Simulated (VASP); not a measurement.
# Al2Cu (I4/mmm) in VASP: notebook

The runs below take Al2Cu through single point, with PBEsol.

Everything below comes from runs of VASP 6.6.1. Logs are shortened: lines on timing, memory, paths and dates and some standing lists are left out, and cuts for length are marked.

## 1. The cell of the first run

The structure is tetragonal, space group I4/mmm (No. 139). The conventional cell has a = 4.049 Å, b = 4.049 Å, c = 5.153 Å, α = 90.00°, β = 90.00°, γ = 90.00°. Al (site symmetry -4m2) has 4 Cu at 2.40 Å and 6 Al at 2.58 to 2.86 Å within 3.2 Å. Within 3.2 Å of Cu (site symmetry 4/mmm) lie 8 Al at 2.40 Å.

## 2. Single point, PBEsol (strain -0.1000 x Voigt [0, 0, 1, 0, 0, 0])

The input, INCAR:

```
ALGO = Fast
EDIFF = 1E-6
ENCUT = 520
GGA = PS
ISIF = 2
ISMEAR = 0
LASPH = T
LCHARG = T
LELF = T
LREAL = F
LVHAR = T
LWAVE = F
NBANDS = 16
NELM = 80
PREC = Accurate
SIGMA = 0.15
```

The input, KPOINTS:

```
k-points
0
Gamma
  16 16 16
```

The input, POSCAR:

```
Al2Cu
1.0
   -2.0246315513      2.0246315513      2.5767122900
    2.0246315513     -2.0246315513      2.5767122900
    2.0246315513      2.0246315513     -2.5767122900
Al Cu
2 1
Direct
    0.7500000000      0.2500000000      0.5000000000
    0.2500000000      0.7500000000      0.5000000000
    0.5000000000      0.5000000000      0.0000000000
```

Potentials or basis: VASP PAW PBE potentials, release 64 (Al, Cu).

Command:

```console
> cat potpaw_PBE.64/Al/POTCAR potpaw_PBE.64/Cu/POTCAR > POTCAR
> mpirun -np 1 vasp_std > vasp.out
```

OUTCAR:

```text
EDIFF = 1E-6
   ENCUT = 520
   GGA = PS
   ISIF = 2
   ISMEAR = 0
   LASPH = T
   LREAL = F
   NELM = 80
   PREC = Accurate

 ion  position               nearest neighbor table
   1  0.750  0.250  0.500-   3 2.40   3 2.40   3 2.40   3 2.40   2 2.58   2 2.58   2 2.86   2 2.86
                             2 2.86   2 2.86
   2  0.250  0.750  0.500-   3 2.40   3 2.40   3 2.40   3 2.40   1 2.58   1 2.58   1 2.86   1 2.86
                             1 2.86   1 2.86
   3  0.500  0.500  0.000-   2 2.40   1 2.40   2 2.40   1 2.40   1 2.40   2 2.40   1 2.40   2 2.40

  LATTYP: Found a body centered tetragonal cell.
 ALAT       =     4.0492631026
 C/A-ratio  =     1.2726820781

  Lattice vectors:

 A1 = (  -2.0246315513,   2.0246315513,   2.5767122900)
 A2 = (   2.0246315513,  -2.0246315513,   2.5767122900)
 A3 = (   2.0246315513,   2.0246315513,  -2.5767122900)

Analysis of symmetry for initial positions (statically):
=====================================================================
 Subroutine PRICEL returns:
 Original cell was already a primitive cell.

 Routine SETGRP: Setting up the symmetry group for a
 body centered tetragonal supercell.

 Subroutine GETGRP returns: Found 16 space group operations
 (whereof 16 operations were pure point group operations)
 out of a pool of 16 trial point group operations.

The static configuration has the point symmetry D_4h.

Analysis of symmetry for dynamics (positions and initial velocities):
=====================================================================
 Subroutine PRICEL returns:
 Original cell was already a primitive cell.

 Routine SETGRP: Setting up the symmetry group for a
 body centered tetragonal supercell.

 Subroutine GETGRP returns: Found 16 space group operations
 (whereof 16 operations were pure point group operations)
 out of a pool of 16 trial point group operations.

The dynamic configuration has the point symmetry D_4h.

 Subroutine INISYM returns: Found 16 space group operations
 (whereof 16 operations are pure point group operations),
 and found     1 'primitive' translations

----------------------------------------------------------------------------------------

                                     Primitive cell

  volume of cell :      42.2491

  direct lattice vectors                    reciprocal lattice vectors
    -2.024631551  2.024631551  2.576712290     0.000000000  0.246958514  0.194045723
     2.024631551 -2.024631551  2.576712290     0.246958514  0.000000000  0.194045723
     2.024631551  2.024631551 -2.576712290     0.246958514  0.246958514  0.000000000

  length of vectors
     3.851975086  3.851975086  3.851975086     0.314073639  0.314073639  0.349252080

  position of ions in fractional coordinates (direct lattice)
     0.750000000  0.250000000  0.500000000
     0.250000000  0.750000000  0.500000000
     0.500000000  0.500000000  0.000000000

  ion indices of the primitive-cell ions
   primitive index   ion index
                 1           1
                 2           2
                 3           3

----------------------------------------------------------------------------------------

 KPOINTS: k-points

Automatic generation of k-mesh.
 Grid dimensions read from file:
 generate k-points for:   16   16   16

 Generating k-lattice:

  Cartesian coordinates                     Fractional coordinates (reciprocal lattice)
     0.000000000  0.015434907  0.012127858     0.062500000  0.000000000  0.000000000
     0.015434907  0.000000000  0.012127858     0.000000000  0.062500000  0.000000000
     0.015434907  0.015434907  0.000000000     0.000000000  0.000000000  0.062500000

  Length of vectors
     0.019629602  0.019629602  0.021828255

  Shift w.r.t. Gamma in fractional coordinates (k-lattice)
     0.000000000  0.000000000  0.000000000

 Subroutine IBZKPT returns following result:
 ===========================================

 Found    349 irreducible k-points:

 Following reciprocal coordinates:
            Coordinates               Weight
  0.000000  0.000000  0.000000      1.000000
  0.062500 -0.000000  0.000000      8.000000
  0.125000 -0.000000  0.000000      8.000000
  0.187500 -0.000000  0.000000      8.000000
  0.250000 -0.000000  0.000000      8.000000
  0.312500 -0.000000  0.000000      8.000000
[... 16 lines left out ...]
 -0.125000  0.062500 -0.000000     16.000000
 -0.062500  0.062500  0.000000      4.000000
 [... further k-points ...]
   k-points           NKPTS =    349   k-points in BZ     NKDIM =    349   number of bands    NBANDS=     16
   number of dos      NEDOS =    301   number of ions     NIONS =      3
   total plane-waves  NPLWV =  27000
   dimension x,y,z NGX =    30 NGY =   30 NGZ =   30
   dimension x,y,z NGXF=    60 NGYF=   60 NGZF=   60
   ions per type =               2   1
   NGX,Y,Z   is equivalent  to a cutoff of  12.95, 12.95, 12.95 a.u.
   NGXF,Y,Z  is equivalent  to a cutoff of  25.90, 25.90, 25.90 a.u.
 SYSTEM =  unknown system
[... 64 lines left out ...]
 Fermi energy:         8.2206591237

 k-point     1 :       0.0000    0.0000    0.0000
  band No.  band energies     occupation
      1      -2.7844      2.00000
      2       3.1098      2.00000
      3       3.2246      2.00000
      4       3.2246      2.00000
      5       3.6919      2.00000
      6       3.8909      2.00000
[... 8 lines left out ...]
     15      14.5602      0.00000
     16      15.3404      0.00000

 k-point     2 :       0.0625   -0.0000    0.0000
  band No.  band energies     occupation
      1      -2.7271      2.00000
      2       3.1063      2.00000
      3       3.2208      2.00000
      4       3.2325      2.00000
      5       3.6908      2.00000
      6       3.8872      2.00000
[... 8 lines left out ...]
     15      14.3490      0.00000
     16      16.0093      0.00000

 k-point     3 :       0.1250   -0.0000    0.0000
  band No.  band energies     occupation
      1      -2.5559      2.00000
      2       3.0778      2.00000
      3       3.2249      2.00000
      4       3.2532      2.00000
      5       3.6904      2.00000
      6       3.8775      2.00000
[... 8 lines left out ...]
     15      15.1512      0.00000
     16      16.0389      0.00000

 k-point     4 :       0.1875   -0.0000    0.0000
  band No.  band energies     occupation
      1      -2.2725      2.00000
      2       3.0003      2.00000
      3       3.2525      2.00000
      4       3.2777      2.00000
      5       3.6993      2.00000
      6       3.8655      2.00000
[... 8 lines left out ...]
     15      15.6848      0.00000
     16      16.1461      0.00000

 k-point     5 :       0.2500   -0.0000    0.0000
  band No.  band energies     occupation
      1      -1.8805      2.00000
      2       2.8627      2.00000
      3       3.2916      2.00000
      4       3.2943      2.00000
      5       3.7269      2.00000
      6       3.8561      2.00000
[... 8 lines left out ...]
     15      15.2405      0.00000
     16      17.1340      0.00000

 k-point     6 :       0.3125   -0.0000    0.0000
  band No.  band energies     occupation
      1      -1.3862      2.00000
      2       2.6270      2.00000
      3       3.2974      2.00000
      4       3.3271      2.00000
      5       3.7742      2.00000
      6       3.8524      2.00000
[... 8 lines left out ...]
     15      16.2262      0.00000
     16      18.1628      0.00000
[... 267 lines left out ...]
 k-point    21 :      -0.2500    0.0625   -0.0000
  band No.  band energies     occupation
      1      -1.9939      2.00000
      2       2.9457      2.00000
      3       3.2666      2.00000
      4       3.3066      2.00000
      5       3.6845      2.00000
      6       3.8711      2.00000
[... 8 lines left out ...]
     15      16.0416      0.00000
     16      16.9778      0.00000

 k-point    22 :      -0.1875    0.0625   -0.0000
  band No.  band energies     occupation
      1      -2.3448      2.00000
      2       3.0573      2.00000
      3       3.2245      2.00000
      4       3.2863      2.00000
      5       3.6701      2.00000
      6       3.8780      2.00000
[... 8 lines left out ...]
     15      15.9891      0.00000
     16      16.3767      0.00000

 k-point    23 :      -0.1250    0.0625   -0.0000
  band No.  band energies     occupation
      1      -2.5856      2.00000
      2       3.1163      2.00000
      3       3.1982      2.00000
      4       3.2602      2.00000
      5       3.6739      2.00000
      6       3.8852      2.00000
[... 8 lines left out ...]
     15      14.9952      0.00000
     16      16.2034      0.00000

 k-point    24 :      -0.0625    0.0625    0.0000
  band No.  band energies     occupation
      1      -2.7134      2.00000
      2       3.1208      2.00000
      3       3.2070      2.00000
      4       3.2397      2.00000
      5       3.6833      2.00000
      6       3.8891      2.00000
[... 8 lines left out ...]
     15      14.6502      0.00000
     16      15.7938      0.00000

 [... further k-points ...]

------------------------ aborting loop because EDIFF is reached ----------------------------------------

  FORCE on cell =-STRESS in cart. coord.  units (eV):
  Direction    XX          YY          ZZ          XY          YZ          ZX
  --------------------------------------------------------------------------------------
  -------------------------------------------------------------------------------------
  Total        2.4432973      2.4432973      6.9114186      0.0000000      0.0000000      0.0000000
  in kB       92.6550260     92.6550260    262.0956761      0.0000000      0.0000000      0.0000000
  external PRESSURE =     149.1352427 kB  Pullay stress =       0.0000000 kB

 VOLUME and BASIS-vectors are now :
 -----------------------------------------------------------------------------
  energy-cutoff  :      520.00
  volume of cell :       42.25
      direct lattice vectors                 reciprocal lattice vectors
    -2.024631551  2.024631551  2.576712290     0.000000000  0.246958514  0.194045723
     2.024631551 -2.024631551  2.576712290     0.246958514  0.000000000  0.194045723
     2.024631551  2.024631551 -2.576712290     0.246958514  0.246958514  0.000000000

 POSITION                                       TOTAL-FORCE (eV/Angst)
 -----------------------------------------------------------------------------------
      0.00000      2.02463      1.28836         0.000000     -0.000000      0.000000
      2.02463      0.00000      1.28836         0.000000      0.000000     -0.000000
      0.00000      0.00000      2.57671        -0.000000     -0.000000      0.000000
 -----------------------------------------------------------------------------------
    total drift:                                0.000000     -0.000000      0.000000

  FREE ENERGIE OF THE ION-ELECTRON SYSTEM (eV)
  ---------------------------------------------------
  free  energy   TOTEN  =       -12.6754358520 eV

  energy  without entropy=      -12.6661457451  energy(sigma->0) =      -12.67079080
```

Run time: 5.5 min. Hardware: 1 thread of Intel Xeon Platinum 8488C (Sapphire Rapids), shared host; peak memory 0.34 GiB.

Results:

| Item | Value |
| --- | --- |
| Free energy | -12.6754 eV |
| Pressure | 14.9 GPa |
| Band gap on the k mesh | zero (an odd number of electrons rules out a gap without spin polarisation) |

Caveat: the cell differs from its parent crystal (strain -0.1000 x Voigt [0, 0, 1, 0, 0, 0]); the stress differs along the axes, from 9 to 26 GPa; the PAW data sets were made with another functional, which shifts forces and pressure a little.

## 3. Single point, PBEsol (strain -0.0750 x Voigt [0, 0, 1, 0, 0, 0])

The input, INCAR:

```
ALGO     = Fast           # electronic algorithm
EDIFF    = 1E-7           # SCF threshold, eV
ENCUT    = 520            # plane-wave cutoff, eV
GGA      = PS             # functional
ISIF     = 2              # what is computed and relaxed
ISMEAR   = 0              # smearing method
LASPH    = True           # aspherical terms in the spheres
LCHARG   = False          # write CHGCAR
LREAL    = False          # projectors in reciprocal space
LWAVE    = False          # write WAVECAR
NBANDS   = 16             # bands
NELM     = 60             # most SCF steps
PREC     = Accurate       # precision mode
SIGMA    = 0.15           # smearing width, eV
```

KPOINTS is that of step 2.

The input, POSCAR:

```
Al2Cu
1.0
   -2.0246315513      2.0246315513      2.6482876313
    2.0246315513     -2.0246315513      2.6482876313
    2.0246315513      2.0246315513     -2.6482876313
Al Cu
2 1
Direct
    0.7500000000      0.2500000000      0.5000000000
    0.2500000000      0.7500000000      0.5000000000
    0.5000000000      0.5000000000      0.0000000000
```

Potentials or basis: VASP PAW PBE potentials, release 64 (Al, Cu).

Command:

```console
> cat potpaw_PBE.64/Al/POTCAR potpaw_PBE.64/Cu/POTCAR > POTCAR
> mpirun -np 1 vasp_std > vasp.out
```

It took 5.4 min on 1 thread of Intel Xeon Platinum 8488C (Sapphire Rapids), shared host; peak memory 0.35 GiB.

It converged, with:

- Free energy: -12.8361 eV
- Pressure: 10.4 GPa
- Band gap on the k mesh: zero (an odd number of electrons rules out a gap without spin polarisation)

Stress tensor (GPa, compression positive):
```
 6.64  0.00  0.00
 0.00  6.64  0.00
 0.00  0.00 17.94
```

Levels at points of the mesh, in eV from the Fermi level:
```csv
k point,band 6,band 7,band 8,band 9,band 10,band 11,band 12,band 13
"(0.00, 0.00, 0.00)",-4.26,2.65,2.74,2.74,3.31,3.55,3.55,5.27
"(0.50, 0.00, 0.00)",-4.25,-4.18,0.26,0.90,2.87,2.96,4.81,4.83
"(0.50, 0.50, 0.00)",-4.19,-4.02,-2.22,-1.63,1.06,1.64,9.08,10.32
"(0.50, 0.50, 0.50)",-4.17,-3.81,-2.50,-2.50,0.05,1.14,9.35,11.01
```

Caveat: the cell differs from its parent crystal (strain -0.0750 x Voigt [0, 0, 1, 0, 0, 0]); the stress differs along the axes, from 7 to 18 GPa; the PAW data sets were made with another functional, which shifts forces and pressure a little.

## 4. Single point, PBEsol (strain -0.0500 x Voigt [0, 0, 1, 0, 0, 0])

The input, INCAR:

```
SYSTEM = Al2Cu
  PREC = Accurate
  ENCUT = 520
  EDIFF = 1E-7
  ISMEAR = 0
  SIGMA = 0.15
  LREAL = .FALSE.
  LASPH = .TRUE.
  NELM = 100
  ALGO = Fast
  ISIF = 2
  LWAVE = .FALSE.
  LCHARG = .FALSE.
  GGA = PS
  NBANDS = 16
```

The input, KPOINTS:

```
regular mesh
0
G
  16 16 16
  0 0 0
```

The input, POSCAR:

```
Al2Cu
1.0
   -2.0246315513      2.0246315513      2.7198629727
    2.0246315513     -2.0246315513      2.7198629727
    2.0246315513      2.0246315513     -2.7198629727
Al Cu
2 1
Direct
    0.7500000000      0.2500000000      0.5000000000
    0.2500000000      0.7500000000      0.5000000000
    0.5000000000      0.5000000000      0.0000000000
```

Command:

```console
> cat potpaw_PBE.64/Al/POTCAR potpaw_PBE.64/Cu/POTCAR > POTCAR
> mpirun -np 1 vasp_std > vasp.out
```

It took 6 min on 1 thread of Intel Xeon Platinum 8488C (Sapphire Rapids), shared host; peak memory 0.35 GiB.

It converged, with:

| Item | Value |
| --- | --- |
| Free energy | -12.9411 eV |
| Pressure | 6.4 GPa |
| Band gap on the k mesh | zero (an odd number of electrons rules out a gap without spin polarisation) |

Stress tensor (GPa, compression positive):
```
 4.17  0.00  0.00
 0.00  4.17  0.00
 0.00  0.00 10.89
```

Levels at points of the mesh, in eV from the Fermi level:
```csv
k point,band 6,band 7,band 8,band 9,band 10,band 11,band 12,band 13
"(0.00, 0.00, 0.00)",-4.19,2.75,2.79,2.79,3.17,3.34,3.34,4.95
"(0.50, 0.00, 0.00)",-4.17,-4.12,0.38,0.82,2.90,3.01,4.43,4.64
"(0.50, 0.50, 0.00)",-4.08,-3.95,-2.15,-1.77,0.82,1.58,9.10,10.47
"(0.50, 0.50, 0.50)",-4.08,-3.81,-2.33,-2.33,0.17,1.26,9.24,11.09
```

Caveat: the cell differs from its parent crystal (strain -0.0500 x Voigt [0, 0, 1, 0, 0, 0]); the stress differs along the axes, from 4 to 11 GPa; the PAW data sets were made with another functional, which shifts forces and pressure a little.

## 5. Single point, PBEsol (strain +0.0750 x Voigt [0, 0, 1, 0, 0, 0])

The input, INCAR:

```
SYSTEM = Al2Cu
  ALGO = Fast
  EDIFF = 1E-7
  ENCUT = 520
  GGA = PS
  ISIF = 2
  ISMEAR = 0
  LASPH = .True.
  LCHARG = .True.
  LELF = .True.
  LREAL = .False.
  LVHAR = .True.
  LWAVE = .False.
  NBANDS = 16
  NELM = 60
  PREC = Accurate
  SIGMA = 0.15
```

The input, KPOINTS:

```
k-points
0
Gamma
  16 16 16
  0 0 0
```

The input, POSCAR:

```
Al2Cu
1.0
   -2.0246315513      2.0246315513      3.0777396797
    2.0246315513     -2.0246315513      3.0777396797
    2.0246315513      2.0246315513     -3.0777396797
Al Cu
2 1
Direct
    0.7500000000      0.2500000000      0.5000000000
    0.2500000000      0.7500000000      0.5000000000
    0.5000000000      0.5000000000      0.0000000000
```

Command:

```console
> cat potpaw_PBE.64/Al/POTCAR potpaw_PBE.64/Cu/POTCAR > POTCAR
> mpirun -np 1 vasp_std > vasp.out
```

Wall time 2.8 min (1 thread of Intel Xeon Platinum 8488C (Sapphire Rapids), shared host); peak memory 0.39 GiB.

It converged, with:

```yaml
Free_energy: -12.9062 eV
Pressure: -5.8 GPa
Band_gap_on_the_k_mesh: zero (an odd number of electrons rules out a gap without spin polarisation)
```

Stress tensor (GPa, compression positive):
```
-3.98  0.00  0.00
 0.00 -3.98  0.00
 0.00  0.00 -9.49
```

Levels at points of the mesh, in eV from the Fermi level:
```tsv
k point	band 5	band 6	band 7	band 8	band 9	band 10	band 11	band 12	band 13	band 14
(0.00, 0.00, 0.00)	-3.85	-3.74	2.50	2.50	2.50	3.09	3.09	3.28	3.68	5.36
(0.50, 0.00, 0.00)	-3.83	-3.74	-3.69	0.29	0.94	2.30	2.99	3.76	4.24	9.08
(0.50, 0.50, 0.00)	-3.79	-3.69	-3.47	-2.25	-1.74	-0.13	1.41	8.72	8.88	9.54
(0.50, 0.50, 0.50)	-3.90	-3.69	-3.63	-1.57	-1.57	0.68	1.80	8.84	10.32	10.32
```

Caveat: the cell differs from its parent crystal (strain +0.0750 x Voigt [0, 0, 1, 0, 0, 0]); the stress differs along the axes, from -9 to -4 GPa; the PAW data sets were made with another functional, which shifts forces and pressure a little.

## 6. The runs side by side

```csv
cell,further INCAR settings,gap on the mesh (eV),pressure (GPa)
"a = 3.852 Å, angles 116.6, 116.6, 96.0°, 3 atoms",ALGO = Fast; EDIFF = 1e-06; NBANDS = 16,none,14.9
"a = 3.900 Å, angles 117.5, 117.5, 94.5°, 3 atoms",ALGO = Fast; EDIFF = 1e-07; NBANDS = 16,none,10.4
"a = 3.949 Å, angles 118.3, 118.3, 92.9°, 3 atoms",ALGO = Fast; EDIFF = 1e-07; NBANDS = 16,none,6.4
"a = 4.204 Å, angles 122.4, 122.4, 85.9°, 3 atoms",ALGO = Fast; EDIFF = 1e-07; NBANDS = 16,none,-5.8
```

Alike in all rows: task single point; level PBEsol; potentials or basis VASP PAW PBE potentials, release 64 (Al, Cu); no spin polarisation; k mesh 16 × 16 × 16; cutoff (eV) 520; smearing gaussian 0.15 eV.

Caveats: the PAW data sets were made with another functional, which shifts forces and pressure a little; the stress differs along the axes, from 9 to 26 GPa (at least some runs); the stress differs along the axes, from 7 to 18 GPa (at least some runs); the stress differs along the axes, from 4 to 11 GPa (at least some runs); the stress differs along the axes, from -9 to -4 GPa (at least some runs).

Absolute energies hang on the potentials; compare differences alone.
